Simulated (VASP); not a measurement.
# Hf (Im-3m) in VASP: notebook

Runs on Hf. Level: r2SCAN. Tasks: single point.

Program: VASP 6.6.1. These are calculated values, not measurements. Logs are shortened: lines on timing, memory, paths and dates and some standing lists are left out, and cuts for length are marked.

### 1 The cell of the first run

The structure is cubic, space group Im-3m (No. 229). The conventional cell has a = 3.028 Å, b = 3.028 Å, c = 3.028 Å, α = 90.00°, β = 90.00°, γ = 90.00°. Hf (site symmetry m-3m) has 14 Hf at 2.62 to 3.03 Å within 3.5 Å.

This isn't the form of Hf at room conditions, which is hcp.

### 2 Single point, r2SCAN

POSCAR reads:

```
Hf
1.0
   -1.5139642409      1.5139642409      1.5139642409
    1.5139642409     -1.5139642409      1.5139642409
    1.5139642409      1.5139642409     -1.5139642409
Hf
1
Direct
    0.0000000000      0.0000000000      0.0000000000
```

INCAR.step1 reads:

```
PREC     = Accurate       # precision mode
ENCUT    = 550            # plane-wave cutoff, eV
ISMEAR   = 0              # smearing method
SIGMA    = 0.1            # smearing width, eV
LREAL    = F              # projectors in reciprocal space
LASPH    = T              # aspherical terms in the spheres
NELM     = 120            # most SCF steps
NBANDS   = 11             # bands
GGA      = PE             # functional
ALGO     = Normal         # electronic algorithm
EDIFF    = 1E-5           # SCF threshold, eV
LWAVE    = T              # write WAVECAR
LCHARG   = F              # write CHGCAR
GGA_COMPAT= F
```

INCAR.step2 reads:

```
PREC     = Accurate       # precision mode
ENCUT    = 550            # plane-wave cutoff, eV
EDIFF    = 1E-6           # SCF threshold, eV
ISMEAR   = 0              # smearing method
SIGMA    = 0.1            # smearing width, eV
LREAL    = F              # projectors in reciprocal space
LASPH    = T              # aspherical terms in the spheres
NELM     = 120            # most SCF steps
ALGO     = Normal         # electronic algorithm
ISIF     = 2              # what is computed and relaxed
LWAVE    = F              # write WAVECAR
LCHARG   = F              # write CHGCAR
METAGGA  = R2SCAN         # meta-GGA
LMIXTAU  = T            
NBANDS   = 11             # bands
ISTART   = 1            
GGA_COMPAT= F
```

KPOINTS reads:

```
Automatic mesh
0
Gamma
  18 18 18
```

Potentials or basis: VASP PAW PBE potentials, release 64 (Hf_pv).

Launch:

```sh
> cat potpaw_PBE.64/Hf_pv/POTCAR > POTCAR
> cp INCAR.step1 INCAR
> mpirun -np 1 vasp_std > vasp.out
> cp INCAR.step2 INCAR
> mpirun -np 1 vasp_std > vasp.out
```

OUTCAR:

```text
PREC = Accurate
   ENCUT = 550
   EDIFF = 1E-6
   ISMEAR = 0
   LREAL = F
   LASPH = T
   NELM = 120
   ISIF = 2
   METAGGA = R2SCAN
   ISTART = 1

 ion  position               nearest neighbor table
   1  0.000  0.000  0.000-

  LATTYP: Found a body centered cubic cell.
 ALAT       =     3.0279284818

  Lattice vectors:

 A1 = (  -1.5139642409,   1.5139642409,   1.5139642409)
 A2 = (   1.5139642409,  -1.5139642409,   1.5139642409)
 A3 = (   1.5139642409,   1.5139642409,  -1.5139642409)

Analysis of symmetry for initial positions (statically):
=====================================================================
 Subroutine PRICEL returns:
 Original cell was already a primitive cell.

 Routine SETGRP: Setting up the symmetry group for a
 body centered cubic supercell.

 Subroutine GETGRP returns: Found 48 space group operations
 (whereof 48 operations were pure point group operations)
 out of a pool of 48 trial point group operations.

The static configuration has the point symmetry O_h .

Analysis of symmetry for dynamics (positions and initial velocities):
=====================================================================
 Subroutine PRICEL returns:
 Original cell was already a primitive cell.

 Routine SETGRP: Setting up the symmetry group for a
 body centered cubic supercell.

 Subroutine GETGRP returns: Found 48 space group operations
 (whereof 48 operations were pure point group operations)
 out of a pool of 48 trial point group operations.

The dynamic configuration has the point symmetry O_h .

 Subroutine INISYM returns: Found 48 space group operations
 (whereof 48 operations are pure point group operations),
 and found     1 'primitive' translations

----------------------------------------------------------------------------------------

                                     Primitive cell

  volume of cell :      13.8806

  direct lattice vectors                    reciprocal lattice vectors
    -1.513964241  1.513964241  1.513964241     0.000000000  0.330258791  0.330258791
     1.513964241 -1.513964241  1.513964241     0.330258791  0.000000000  0.330258791
     1.513964241  1.513964241 -1.513964241     0.330258791  0.330258791  0.000000000

  length of vectors
     2.622262986  2.622262986  2.622262986     0.467056461  0.467056461  0.467056461

  position of ions in fractional coordinates (direct lattice)
     0.000000000  0.000000000  0.000000000

  ion indices of the primitive-cell ions
   primitive index   ion index
                 1           1

----------------------------------------------------------------------------------------

 KPOINTS: Automatic mesh

Automatic generation of k-mesh.
 Grid dimensions read from file:
 generate k-points for:   18   18   18

 Generating k-lattice:

  Cartesian coordinates                     Fractional coordinates (reciprocal lattice)
     0.000000000  0.018347711  0.018347711     0.055555556  0.000000000  0.000000000
     0.018347711  0.000000000  0.018347711     0.000000000  0.055555556  0.000000000
     0.018347711  0.018347711  0.000000000     0.000000000  0.000000000  0.055555556

  Length of vectors
     0.025947581  0.025947581  0.025947581

  Shift w.r.t. Gamma in fractional coordinates (k-lattice)
     0.000000000  0.000000000  0.000000000

 Subroutine IBZKPT returns following result:
 ===========================================

 Found    195 irreducible k-points:

 Following reciprocal coordinates:
            Coordinates               Weight
  0.000000  0.000000  0.000000      1.000000
  0.055556  0.000000  0.000000     12.000000
  0.111111  0.000000  0.000000     12.000000
  0.166667  0.000000  0.000000     12.000000
  0.222222  0.000000  0.000000     12.000000
  0.277778  0.000000  0.000000     12.000000
[... 16 lines left out ...]
  0.333333  0.111111 -0.000000     48.000000
  0.388889  0.111111  0.000000     48.000000
 [... further k-points ...]
   k-points           NKPTS =    195   k-points in BZ     NKDIM =    195   number of bands    NBANDS=     11
   number of dos      NEDOS =    301   number of ions     NIONS =      1
   total plane-waves  NPLWV =   8000
   dimension x,y,z NGX =    20 NGY =   20 NGZ =   20
   dimension x,y,z NGXF=    40 NGYF=   40 NGZF=   40
   ions per type =               1
   NGX,Y,Z   is equivalent  to a cutoff of  12.68, 12.68, 12.68 a.u.
   NGXF,Y,Z  is equivalent  to a cutoff of  25.36, 25.36, 25.36 a.u.
 SYSTEM =  unknown system
   PREC   = accura    normal or accurate (medium, high low for compatibility)
   ISTART =      1    job   : 0-new  1-cont  2-samecut
   ICHARG =      0    charge: 1-file 2-atom 10-const
   ISPIN  =      1    spin polarized calculation?
   LNONCOLLINEAR =      F non collinear calculations
   LSORBIT =      F    spin-orbit coupling
   LASPH  =      T    aspherical Exc in radial PAW
   ENCUT  =  550.0 eV  40.42 Ry    6.36 a.u.   5.01  5.01  5.01*2*pi/ulx,y,z
   NELM   =    120;   NELMIN=  2; NELMDL=  0     # of ELM steps
   EDIFF  = 0.1E-05   stopping-criterion for ELM
   LREAL  =      F    real-space projection
   EDIFFG = 0.1E-04   stopping-criterion for IOM
   NSW    =      0    number of steps for IOM
   IBRION =     -1    ionic relax: 0-MD 1-quasi-New 2-CG
   NFREE  =      0    steps in history (QN), initial steepest desc. (CG)
   ISIF   =      2    stress and relaxation
   ISYM   =      2    0-nonsym 1-usesym 2-fastsym
   POTIM  = 0.5000    time-step for ionic-motion
   TEBEG  =    0.0;   TEEND  =   0.0 temperature during run
   PSTRESS=    0.0 pullay stress
   NELECT =      10.0000    total number of electrons
   NUPDOWN=      -1.0000    fix difference up-down
   EMIN   =  10.00;   EMAX   =-10.00  energy-range for DOS
   EFERMI =   0.00;   METHOD = LEGACY
   ISMEAR =     0;   SIGMA  =   0.10  broadening in eV -4-tet -1-fermi 0-gaus
   EFERMI_NEDOS =   21; number of points for ismear=-14 and -15
   IALGO  =     38    algorithm
   IMIX   =      4    mixing-type and parameters
     AMIX     =   0.40;   BMIX     =  1.00
     AMIX_MAG =   1.60;   BMIX_MAG =  1.00
  volume/ion in A,a.u.               =      13.88        93.67
  Fermi-wavevector in a.u.,A,eV,Ry     =   1.467594  2.773350 29.304659  2.153832
  Thomas-Fermi vector in A             =   2.583193
   LORBIT       =      0    0 simple, 1 ext, 2 COOP (PROOUT), +10 PAW based schemes
   METAGGA = R2SCAN    functional components
   LHFCALC =     F    Hartree Fock is set to
   AEXX    =    0.0000 exact exchange contribution
   IVDW    =     0    specifies the selected vdW correction
   LEPSILON=     F    determine dielectric tensor
   LRPA    =     F    only Hartree local field effects (RPA)
 non-spin polarized calculation
 Gauss-broadening in eV      SIGMA  =   0.10
  energy-cutoff  :      550.00
  volume of cell :       13.88
 maximum number of plane-waves:       420
   NGX =  9   NGY =  9   NGZ =  9

 number of electron       9.9999998 magnetization

 Free energy of the ion-electron system (eV)
  ---------------------------------------------------
  ext. energy  EPLUGINS =         0.00000000
  ---------------------------------------------------
  free energy    TOTEN  =       -43.12447581 eV

  energy without entropy =      -43.12113105  energy(sigma->0) =      -43.12280343

 E-fermi :   8.2313     XC(G=0): -14.8615

 val. band max:        8.2120645219   @ k =   0.2222   0.1111   0.0556
 cond. band min:       8.2392995547   @ k =  -0.2778   0.2778   0.1111
 fundamental gap:      0.0272350329
 Fermi energy:         8.2312646690

 k-point     1 :       0.0000    0.0000    0.0000
  band No.  band energies     occupation
      1     -20.8212      2.00000
      2     -20.8212      2.00000
      3     -20.8212      2.00000
      4      -0.1302      2.00000
      5      10.0992      0.00000
      6      10.0992      0.00000
      7      10.0992      0.00000
      8      14.5318      0.00000
      9      14.5318      0.00000
     10      21.8770      0.00000
     11      24.7981      0.00000

 k-point     2 :       0.0556    0.0000    0.0000
  band No.  band energies     occupation
      1     -20.9517      2.00000
      2     -20.8556      2.00000
      3     -20.8233      2.00000
      4       0.0965      2.00000
      5       9.9358      0.00000
      6      10.0438      0.00000
      7      10.3112      0.00000
      8      14.2239      0.00000
      9      14.5148      0.00000
     10      21.8768      0.00000
     11      25.0293      0.00000

 k-point     3 :       0.1111    0.0000    0.0000
  band No.  band energies     occupation
      1     -21.3157      2.00000
      2     -20.9534      2.00000
      3     -20.8294      2.00000
      4       0.7297      2.00000
      5       9.4971      0.00000
      6       9.8129      0.00000
      7      10.9397      0.00000
      8      13.6780      0.00000
      9      14.4880      0.00000
     10      21.8767      0.00000
     11      25.6561      0.00000

 k-point     4 :       0.1667    0.0000    0.0000
  band No.  band energies     occupation
      1     -21.8429      2.00000
      2     -21.1002      2.00000
      3     -20.8390      2.00000
      4       1.6294      2.00000
      5       8.8974      0.00000
      6       9.3552      0.00000
      7      11.9611      0.00000
      8      13.4517      0.00000
      9      14.5064      0.00000
     10      21.8763      0.00000
     11      26.4380      0.00000
[... 239 lines left out ...]
 k-point    22 :       0.2778    0.1111   -0.0000
  band No.  band energies     occupation
      1     -23.5653      2.00000
      2     -21.7280      2.00000
      3     -21.0237      2.00000
      4       3.8713      2.00000
      5       7.1771      2.00000
      6       9.0371      0.00000
      7      13.8968      0.00000
      8      16.1226      0.00000
      9      17.7748      0.00000
     10      21.8735      0.00000
     11      25.3251      0.00000

 k-point    23 :       0.3333    0.1111   -0.0000
  band No.  band energies     occupation
      1     -23.9178      2.00000
      2     -21.8936      2.00000
      3     -21.0387      2.00000
      4       3.6979      2.00000
      5       6.8680      2.00000
      6      10.0633      0.00000
      7      14.4356      0.00000
      8      16.4112      0.00000
      9      19.6253      0.00000
     10      21.8719      0.00000
     11      24.3159      0.00000

 k-point    24 :       0.3889    0.1111    0.0000
  band No.  band energies     occupation
      1     -24.1413      2.00000
      2     -22.0005      2.00000
      3     -21.0483      2.00000
      4       3.5019      2.00000
      5       6.6773      2.00000
      6      11.0329      0.00000
      7      14.5968      0.00000
      8      16.8011      0.00000
      9      21.1941      0.00000
     10      21.8703      0.00000
     11      23.6255      0.00000

 [... further k-points ...]

------------------------ aborting loop because EDIFF is reached ----------------------------------------

  FORCE on cell =-STRESS in cart. coord.  units (eV):
  Direction    XX          YY          ZZ          XY          YZ          ZX
  --------------------------------------------------------------------------------------
  -------------------------------------------------------------------------------------
  Total        8.6579953      8.6579953      8.6579953     -0.0000000     -0.0000000      0.0000000
  in kB      999.3579816    999.3579816    999.3579816     -0.0000000     -0.0000000      0.0000000
  external PRESSURE =     999.3579816 kB  Pullay stress =       0.0000000 kB

 VOLUME and BASIS-vectors are now :
 -----------------------------------------------------------------------------
  energy-cutoff  :      550.00
  volume of cell :       13.88
      direct lattice vectors                 reciprocal lattice vectors
    -1.513964241  1.513964241  1.513964241     0.000000000  0.330258791  0.330258791
     1.513964241 -1.513964241  1.513964241     0.330258791  0.000000000  0.330258791
     1.513964241  1.513964241 -1.513964241     0.330258791  0.330258791  0.000000000

 POSITION                                       TOTAL-FORCE (eV/Angst)
 -----------------------------------------------------------------------------------
      0.00000      0.00000      0.00000         0.000000      0.000000      0.000000
 -----------------------------------------------------------------------------------
    total drift:                                0.000000      0.000000      0.000000

  FREE ENERGIE OF THE ION-ELECTRON SYSTEM (eV)
  ---------------------------------------------------
  free  energy   TOTEN  =       -43.1244758123 eV

  energy  without entropy=      -43.1211310470  energy(sigma->0) =      -43.12280343
```

It took 2.6 min on 1 thread of Intel Xeon (Emerald Rapids), shared host; peak memory 0.15 GiB.

Results:

```
Free energy            : -43.1245 eV
Pressure               : 99.9 GPa
Band gap on the k mesh : zero (bands 5 and 6 overlap by 3.22 eV)
```

Levels at points of the mesh, in eV from the Fermi level:
```
           k point  band 1  band 2  band 3  band 4  band 5  band 6  band 7  band 8  band 9  band 10
(0.00, 0.00, 0.00)  -29.05  -29.05  -29.05   -8.36    1.87    1.87    1.87    6.30    6.30    13.65
(0.50, 0.00, 0.00)  -32.58  -30.10  -29.13   -5.44   -1.81    4.43    6.76    8.26   13.11    13.59
(0.50, 0.50, 0.50)  -31.34  -31.34  -31.34   -5.71   -5.71   11.36   11.36   11.36   13.06    13.06
```

Caveat: the cell stands under pressure; the PAW data sets were made with another functional, which shifts forces and pressure a little; spin-orbit coupling is left out, which moves the levels of the heavy elements.

### 3 Single point, r2SCAN

POSCAR is that of step 2.

INCAR.step1 reads:

```
SYSTEM = Hf
PREC     = Accurate       ! precision mode
ENCUT    = 550            ! plane-wave cutoff, eV
ISMEAR   = 0              ! smearing method
SIGMA    = 0.1            ! smearing width, eV
LREAL    = .FALSE.        ! projectors in reciprocal space
LASPH    = .TRUE.         ! aspherical terms in the spheres
NELM     = 120            ! most SCF steps
NBANDS   = 11             ! bands
GGA      = PE             ! functional
ALGO     = Normal         ! electronic algorithm
EDIFF    = 1E-5           ! SCF threshold, eV
LWAVE    = .TRUE.         ! write WAVECAR
LCHARG   = .FALSE.        ! write CHGCAR
GGA_COMPAT= .FALSE.
```

INCAR.step2 reads:

```
SYSTEM = Hf
PREC     = Accurate       ! precision mode
ENCUT    = 550            ! plane-wave cutoff, eV
EDIFF    = 1E-6           ! SCF threshold, eV
ISMEAR   = 0              ! smearing method
SIGMA    = 0.1            ! smearing width, eV
LREAL    = .FALSE.        ! projectors in reciprocal space
LASPH    = .TRUE.         ! aspherical terms in the spheres
NELM     = 120            ! most SCF steps
ALGO     = Normal         ! electronic algorithm
ISIF     = 2              ! what is computed and relaxed
LWAVE    = .FALSE.        ! write WAVECAR
LCHARG   = .FALSE.        ! write CHGCAR
METAGGA  = R2SCAN         ! meta-GGA
LMIXTAU  = .TRUE.       
NBANDS   = 11             ! bands
ISTART   = 1            
GGA_COMPAT= .FALSE.
```

KPOINTS reads:

```
regular mesh
0
G
  18 18 18
  0 0 0
```

Potentials or basis: VASP PAW PBE potentials, release 64 (Hf_pv).

Launch:

```sh
> cat potpaw_PBE.64/Hf_pv/POTCAR > POTCAR
> cp INCAR.step1 INCAR
> mpirun -np 1 vasp_std > vasp.out
> cp INCAR.step2 INCAR
> mpirun -np 1 vasp_std > vasp.out
```

Wall time 56 s (1 thread of Intel Xeon 8481C, shared host); peak memory 0.15 GiB.

Results (log left out):

```yaml
Free_energy: -43.1245 eV
Pressure: 99.9 GPa
Band_gap_on_the_k_mesh: zero (bands 5 and 6 overlap by 3.22 eV)
```

Levels at points of the mesh, in eV from the Fermi level:
```tsv
k point	band 1	band 2	band 3	band 4	band 5	band 6	band 7	band 8	band 9	band 10
(0.00, 0.00, 0.00)	-29.05	-29.05	-29.05	-8.36	1.87	1.87	1.87	6.30	6.30	13.65
(0.50, 0.00, 0.00)	-32.58	-30.10	-29.13	-5.44	-1.81	4.43	6.76	8.26	13.11	13.59
(0.50, 0.50, 0.50)	-31.34	-31.34	-31.34	-5.71	-5.71	11.36	11.36	11.36	13.06	13.06
```

Caveat: the cell stands under pressure; the PAW data sets were made with another functional, which shifts forces and pressure a little; spin-orbit coupling is left out, which moves the levels of the heavy elements.

The gap in the log of VASP goes by the Fermi energy; the results here count the filled bands.